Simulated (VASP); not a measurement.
Write the native input for VASP 6.6.1 that does the following.

| Quantity | Value |
| --- | --- |
| Task | relaxation of cell and atoms |
| Functional | PBE |
| Potentials or basis | VASP PAW PBE potentials, release 64 (Hf_pv, Cl) |
| Cutoff | 520 eV |
| k mesh | 6 × 6 × 6 |
| Occupations | gaussian, width 0.1 eV |
| Spin | no spin polarisation |
| Dipole correction | no |
| Second try | crashed |
| Further INCAR settings | ALGO = All; EDIFF = 1e-07; IBRION = 2; EDIFFG = -0.01; NSW = 100; ISIF = 3 |

The structure of HfCl6 lies in POSCAR:

```
HfCl6
1.0
    6.9977695484      0.0000000000      0.0000000000
    0.0000000000      6.9977695484      0.0000000000
    0.0000000000      0.0000000000      6.9977695484
Hf Cl
1 6
Direct
    0.0000000000      0.0000000000      0.0000000000
    0.1508792180      0.5000000000      0.5000000000
    0.5000000000      0.5000000000      0.8491207820
    0.5000000000      0.5000000000      0.1508792180
    0.5000000000      0.1508792180      0.5000000000
    0.5000000000      0.8491207820      0.5000000000
    0.8491207820      0.5000000000      0.5000000000
```

The cell was generated, and may not be a known phase.

One way to write it, as run:

INCAR

```
SYSTEM = HfCl6
PREC = Accurate
ENCUT = 520
EDIFF = 1E-7
ISMEAR = 0
SIGMA = 0.1
LREAL = .FALSE.
LASPH = .TRUE.
NELM = 300
ALGO = All
ISIF = 3
LWAVE = .FALSE.
LCHARG = .FALSE.
GGA = PE
IBRION = 2
NSW = 100
EDIFFG = -0.01
GGA_COMPAT = .FALSE.
NELMIN = 4
ISEARCH = 1
KPAR = 4
```

KPOINTS

```
Automatic mesh
0
G
  6 6 6
  0 0 0
```

Potentials or basis: VASP PAW PBE potentials, release 64 (Hf_pv, Cl).

Run with:

```console
$ cat potpaw_PBE.64/Hf_pv/POTCAR potpaw_PBE.64/Cl/POTCAR > POTCAR
$ mpirun -np 4 vasp_std > vasp.out
```

Results of the run:

```json
{
  "Relaxed volume": "49.09 Å³/atom",
  "Relaxed cell": "a = 7.004 Å, b = 7.004 Å, c = 7.004 Å, α = 90.00°, β = 90.00°, γ = 90.00°",
  "Space group after relaxing (to 0.1 Å)": "Pm-3m (No. 221)",
  "Energy gained by relaxing": "0.4 meV/atom",
  "Ionic steps": "7",
  "Pressure after relaxing": "0.0 GPa",
  "Band gap on the k mesh": "zero (bands 26 and 27 overlap by 0.03 eV)"
}
```

Caveat: spin-orbit coupling is left out, which moves the levels of the heavy elements.

Wall time 37 min on 4 MPI ranks on AMD EPYC 7R13 Processor (Zen 3) (shared host), peak memory 0.63 GiB a rank.
